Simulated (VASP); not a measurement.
A run of VASP 6.6.1:

Contents of INCAR:

```
PREC = Accurate
ENCUT = 400
EDIFF = 1E-8
ISMEAR = -1
SIGMA = 0.05
LREAL = F
LASPH = T
NELM = 120
ALGO = Normal
ISIF = 2
LWAVE = F
LCHARG = F
GGA = PS
LEFG = T
NBANDS = 18
GGA_COMPAT = F
```

Contents of KPOINTS:

```
Automatic mesh
0
Gamma
  10 10 10
```

Contents of POSCAR:

```
Au
1.0
    0.0000000000      3.0803033950      3.0803033950
    3.0803033950      0.0000000000      3.0803033950
    3.0803033950      3.0803033950      0.0000000000
Au
2
Direct
    0.0000000000      0.0000000000      0.0000000000
    0.2500000000      0.2500000000      0.2500000000
```

Potentials or basis: VASP PAW PBE potentials, release 64 (Au).

The run is started by

```bash
$ cat potpaw_PBE.64/Au/POTCAR > POTCAR
$ mpirun -np 1 vasp_std > vasp.out
```

Hardware: 1 thread of Intel Xeon 8259CL (shared host).

Task: How long does it take, and how much memory?

Result: Wall time 47 s on 1 thread of Intel Xeon 8259CL (shared host), peak memory 0.17 GiB. Counts: scf iterations 13, k points 47.
